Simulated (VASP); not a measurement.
A run of VASP 6.6.1 is set up as follows.

File INCAR:

```
PREC = Accurate
ENCUT = 520
EDIFF = 1E-6
ISMEAR = 0
SIGMA = 0.01
LREAL = Auto
LASPH = True
NELM = 150
ALGO = Normal
ISIF = 2
LWAVE = False
LCHARG = True
MAGMOM = 0 0 0 0 0 0 0 0 0 0 0 0 0 0 0 0 0 0 0 0 0 0 0 0 0 0 0 0 0 0 0 0 0 0 0 0 0 0 0 0 0 0 0 0 0
LORBIT = 11
LSORBIT = True
GGA_COMPAT = False
LORBMOM = True
GGA = PS
LVHAR = True
NBANDS = 103
KPAR = 4
```

Contents of KPOINTS:

```
regular mesh
0
Gamma
  6 6 6
```

Contents of POSCAR:

```
Mg3BiSb
1.0
    0.0000000000      0.0026569319      7.2682503122
    6.8988701977      3.9881547663      0.0014603990
   -6.8988701977      3.9881547663      0.0014603990
Mg Bi Sb
9 3 3
Direct
    0.6316219506      0.3333224939      0.3369042664
    0.6316219506      0.6702375997     -0.0000108394
    0.6316562972     -0.0029069598      0.6637597069
    0.3726385805      0.3296660343      0.9963327010
    0.3708444159      0.6696940213      0.6668243586
    0.3708444159      0.0001576919      0.3363606880
   -0.0016840760     -0.0091516223     -0.0101443529
   -0.0016840760      0.3231889804      0.6575150443
   -0.0018179341      0.6856140407      0.3522807073
    0.2175773647      0.3338712421      0.3324317563
    0.2175773647      0.6657650896      0.0005379087
    0.7847108178      0.3339122444      1.0005789110
    0.2274178976      0.0007677121      0.6674343788
    0.7743375152      0.6662034382      0.6663246602
    0.7743375152     -0.0003420064      0.3328701048
```

Potentials or basis: VASP PAW PBE potentials, release 64 (Mg, Bi_d, Sb).

Command:

```console
$ cat potpaw_PBE.64/Mg/POTCAR potpaw_PBE.64/Bi_d/POTCAR potpaw_PBE.64/Sb/POTCAR > POTCAR
$ mpirun -np 4 vasp_ncl > vasp.out
```

Q: What does it give for the net moment?

A: 0.00 μB per cell.

Q: What does it give for the largest force?

A: 0.034 eV/Å.

Q: Estimate the pressure.

A: 0.1 GPa.

Moments on the atoms (μB; x, y, z):
```
Mg  0.00 0.00 0.00
Mg  0.00 0.00 0.00
Mg  0.00 0.00 0.00
Mg  0.00 0.00 0.00
Mg  0.00 0.00 0.00
Mg  0.00 0.00 0.00
Mg  0.00 0.00 0.00
Mg  0.00 0.00 0.00
Mg  0.00 0.00 0.00
Bi  0.00 0.00 0.00
Bi  0.00 0.00 0.00
Bi  0.00 0.00 0.00
Sb  0.00 0.00 0.00
Sb  0.00 0.00 0.00
Sb  0.00 0.00 0.00
```

Caveat: the PAW data sets were made with another functional, which shifts forces and pressure a little.

The PBEsol single point with spin-orbit coupling behind this (15 atoms in its input) needed 60 min of wall time on 4 MPI ranks of Intel Xeon 6975P-C (Granite Rapids). The host was shared with other jobs.
